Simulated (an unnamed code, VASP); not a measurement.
GaBiSe2 in VASP and in the unnamed code

```xyz
4
Lattice="5.2922 0.0000 0.0000 0.0000 5.2922 0.0000 0.0000 0.0000 3.1033" Properties=species:S:1:pos:R:3 pbc="T T T"
Ga    0.0000    0.0000    0.0000
Bi    2.6461    2.6461    1.5517
Se    2.6461    0.0000    0.0000
Se    0.0000    2.6461    0.0000
```

Alike in both runs: task relaxation of cell and atoms; functional PBE; k mesh 4 × 4 × 6; occupations gaussian, width 0.1 eV; no spin polarisation.

|  | VASP | unnamed code |
| --- | --- | --- |
| version | VASP 6.6.1 | unnamed code |
| potentials or method | VASP PAW PBE potentials, release 64 (Ga_d, Bi_d, Se), cutoff 600 eV | scalar-relativistic, plane waves, PAW |
| valence electrons in the cell | 40 | 60 |

The unnamed code gave:

- gap on the k mesh at the Fermi level, each at its own relaxed structure (eV): none
- relaxed volume (Å³/atom): 25.81
- relaxed cell length with the largest relative difference (Å): 3.794

Task: Which values does VASP return?

Result: gap on the k mesh at the Fermi level, each at its own relaxed structure (eV): none; relaxed volume (Å³/atom): 25.84; relaxed cell length with the largest relative difference (Å): 3.796.

A gap of «none» marks a metal or a gap that the smearing closes. VASP's potentials hold 40 valence electrons a cell and the unnamed code's 60, so a difference there can come from the potentials and not from the codes.

Neither program's run includes spin-orbit coupling. Noted on VASP's run: the volume moved by over 15 %.

Time and hardware:

- unnamed code: 61 s of wall time on 1 thread of an Arm Neoverse V1, started by `dft run input.yaml --threads 1 --pin off --max-ram 2048MiB --backend cpu --events-out ev --progress --plain --runs-dir out`.

Each run was timed once on a shared host, so it is rough. The unnamed code's time covers its whole relaxation, of 10 steps. The unnamed code was a development build. These times show the scale of the cost.
